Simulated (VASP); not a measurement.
Here is a VASP 6.6.1 calculation.

File INCAR:

```
ALGO = Normal
DIPOL = 0.5 0.5 0.379
EDIFF = 1E-6
ENCUT = 400
GGA = PE
GGA_COMPAT = False
IDIPOL = 3
ISIF = 2
ISMEAR = 0
IVDW = 12
LASPH = True
LCHARG = False
LDIPOL = True
LREAL = False
LWAVE = False
NBANDS = 26
NELM = 120
NELMDL = -8
PREC = Accurate
SIGMA = 0.05
```

File KPOINTS:

```
k-points
0
Gamma
  9 9 1
```

The input POSCAR:

```
ZnSe
1.0
    4.0653987105      0.0000000000      0.0000000000
   -2.0326993553      3.5207385598      0.0000000000
    0.0000000000      0.0000000000     18.0124956059
Zn Se
2 2
Direct
    0.3333333333      0.6666666667      0.2640526836
    0.6666666667      0.3333333333      0.5086744117
    0.6666666667      0.3333333333      0.2498265703
    0.3333333333      0.6666666667      0.4944482984
```

Potentials or basis: VASP PAW PBE potentials, release 64 (Zn, Se).

Launch:

```bash
$ cat potpaw_PBE.64/Zn/POTCAR potpaw_PBE.64/Se/POTCAR > POTCAR
$ mpirun -np 1 vasp_std > vasp.out
```

**Question.** What does it give for the dispersion energy per atom?

**Answer.** -0.174 eV.

**Question.** Estimate the band gap on the k mesh.

**Answer.** 1.26 eV.

**Question.** Predict the largest force.

**Answer.** 0.114 eV/Å.

Forces in eV/Å, atoms in the order of the input:
```
Zn   0.000  0.000  0.114
Zn   0.000  0.000 -0.071
Se   0.000  0.000  0.038
Se   0.000  0.000 -0.081
```

Time and hardware: the PBE+D3(BJ) single point behind this (4 atoms in its input) needed 70 s (wall time) on one MPI rank of Intel Xeon Platinum 8559C (Emerald Rapids). The host was shared with other jobs, which can slow a run.
